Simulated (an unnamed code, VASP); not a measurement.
# Al: VASP beside the unnamed code

```
CELL_PARAMETERS angstrom
8.10000 0.00000 0.00000
0.00000 8.10000 0.00000
0.00000 0.00000 8.10000
ATOMIC_POSITIONS crystal
Al 0.49720 0.99744 0.99744
Al 0.75003 0.25031 0.00277
Al 0.75003 0.00277 0.25031
Al 0.00285 0.99735 0.99735
Al 0.24997 0.25016 0.01532
Al 0.49706 0.50315 0.99730
Al 0.74994 0.75021 0.01532
Al 0.24997 0.01532 0.25015
Al 0.50251 0.25031 0.25031
Al 0.75003 0.49773 0.25031
Al 0.49705 0.99730 0.50315
Al 0.75003 0.25031 0.49773
Al 0.74994 0.01532 0.75021
Al 0.00300 0.50324 0.99721
Al 0.25007 0.75036 0.05888
Al 0.99748 0.25031 0.25031
Al 0.24997 0.48525 0.25015
Al 0.51505 0.75022 0.25015
Al 0.00300 0.99721 0.50324
Al 0.24997 0.25016 0.48525
Al 0.49692 0.50329 0.50329
Al 0.74994 0.75022 0.48525
Al 0.25007 0.05889 0.75036
Al 0.51505 0.25016 0.75021
Al 0.74994 0.48525 0.75021
Al 0.98499 0.75021 0.25015
Al 0.00314 0.50338 0.50338
Al 0.25007 0.75036 0.44095
Al 0.98499 0.25016 0.75021
Al 0.25007 0.44097 0.75036
Al 0.55876 0.75036 0.75036
Al 0.94081 0.75036 0.75036
Al 0.24971 0.74979 0.74978
```

Alike in both runs: functional PBE; k mesh 2 × 2 × 2; occupations gaussian, width 0.05 eV; no spin polarisation.

The unnamed code relaxed the structure, and its values are those at the end. VASP's run is a single point on that final structure, the one shown.

```csv
,VASP,unnamed code
version,VASP 6.6.1,unnamed code
potentials or method,"VASP PAW PBE potentials, release 64 (Al)","scalar-relativistic, plane waves, PAW"
plane-wave cutoff (eV),520,420
valence electrons in the cell,99,99
```

|  | VASP | unnamed code | unnamed code less VASP |
| --- | --- | --- | --- |
| rms of the force components (eV/Å) | 0.005 | 0.005 | +0.0004 |

With one functional, cell and mesh, what is left measures potentials, basis and numerics.

The k mesh is coarse, so the values compare programs but aren't converged.

How long it took:

|  | VASP | unnamed code |
| --- | --- | --- |
| wall time | not given | 54 s |
| run on | 1 core | 2 threads |
| processor | AMD EPYC 7571 | Arm Neoverse V1 |
| launch command | `mpirun -np 1 vasp_std > vasp.out` | `dft run input.yaml --threads 2 --pin off --max-ram 5120MiB --backend cpu --events-out ev --progress --plain --runs-dir out` |

Each run was timed once on a host shared with other jobs, which can slow it. The unnamed code's time covers its whole relaxation, of 7 steps. The unnamed code was a development build. These times show the scale of the cost.
